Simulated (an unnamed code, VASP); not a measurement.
# Two plane-wave programs on Al6O

File INCAR:

```
PREC = Accurate
ENCUT = 600
EDIFF = 1E-7
ISMEAR = 0
SIGMA = 0.1
LREAL = F
LASPH = T
NELM = 80
ALGO = Normal
ISIF = 3
LWAVE = F
LCHARG = F
GGA = PE
IBRION = 2
NSW = 100
EDIFFG = -0.01
```

Contents of KPOINTS:

```
Automatic mesh
0
Gamma
  8 8 8
```

The input POSCAR:

```
Al6O
1.0
   -3.3637166449      3.3637166449      2.7156664763
    3.3637166449     -3.3637166449      2.7156664763
    3.3637166449      3.3637166449     -2.7156664763
Al O
6 1
Direct
    0.2917577880      0.7082422120      0.0000000000
    0.7082422120      0.2917577880      0.0000000000
    0.2917577880      0.2917577880      0.5835155760
    0.7082422120      0.7082422120      0.4164844240
    0.7500000000      0.2500000000      0.5000000000
    0.2500000000      0.7500000000      0.5000000000
    0.5000000000      0.5000000000      0.0000000000
```

Input for the unnamed code:

```yaml
crystal:
  lattice:
    - [-3.3637166449, 3.3637166449, 2.7156664763]
    - [3.3637166449, -3.3637166449, 2.7156664763]
    - [3.3637166449, 3.3637166449, -2.7156664763]
  atoms:
    - { symbol: Al, position: [0.291757788, 0.708242212, 0.0] }
    - { symbol: Al, position: [0.708242212, 0.291757788, 0.0] }
    - { symbol: Al, position: [0.291757788, 0.291757788, 0.583515576] }
    - { symbol: Al, position: [0.708242212, 0.708242212, 0.416484424] }
    - { symbol: Al, position: [0.75, 0.25, 0.5] }
    - { symbol: Al, position: [0.25, 0.75, 0.5] }
    - { symbol: O, position: [0.5, 0.5, 0.0] }
basis:
  ecutwfc: 420
kpoints:
  mp_grid: { grid: [8, 8, 8] }
hamiltonian:
  xc: pbe
scf:
  occupations: { method: gaussian, width: 0.1 }
output:
  forces: true
  stress: true
  eigenvalues: true
relax:
  adjacent_minimum: "off"
  f_tol: 0.01
  max_steps: 80
  cell: { stress_tol: 0.05 }
```

Alike in both runs: task relaxation of cell and atoms; functional PBE; k mesh 8 × 8 × 8; occupations gaussian, width 0.1 eV; no spin polarisation.

|  | VASP | unnamed code |
| --- | --- | --- |
| version | VASP 6.6.1 | unnamed code |
| potentials or method | VASP PAW PBE potentials, release 64 (Al, O) | scalar-relativistic, plane waves, PAW |
| plane-wave cutoff (eV) | 600 | 420 |
| valence electrons in the cell | 24 | 24 |

```csv
,VASP,unnamed code,unnamed code less VASP
"gap on the k mesh at the Fermi level, each at its own relaxed structure (eV)",none,none,-
relaxed volume (Å³/atom),17.53,17.57,+0.042
relaxed length of the cell vector where the two differ most in proportion (Å),5.474,5.479,+0.0045
```

A gap of «none» marks a metal or a gap that the smearing closes.

Time and hardware:

- unnamed code: 19 s of wall time on 1 thread of an Intel Xeon 6975P-C (Granite Rapids), started by `dft run input.yaml --threads 1 --pin off --max-ram 2560MiB --backend cpu --events-out ev --progress --plain --runs-dir out`.

Each time is that of a single run on a host shared with other jobs, which can slow it. The unnamed code's time covers its whole relaxation, of 4 steps. The unnamed code was a development build. These times show the scale of the cost.
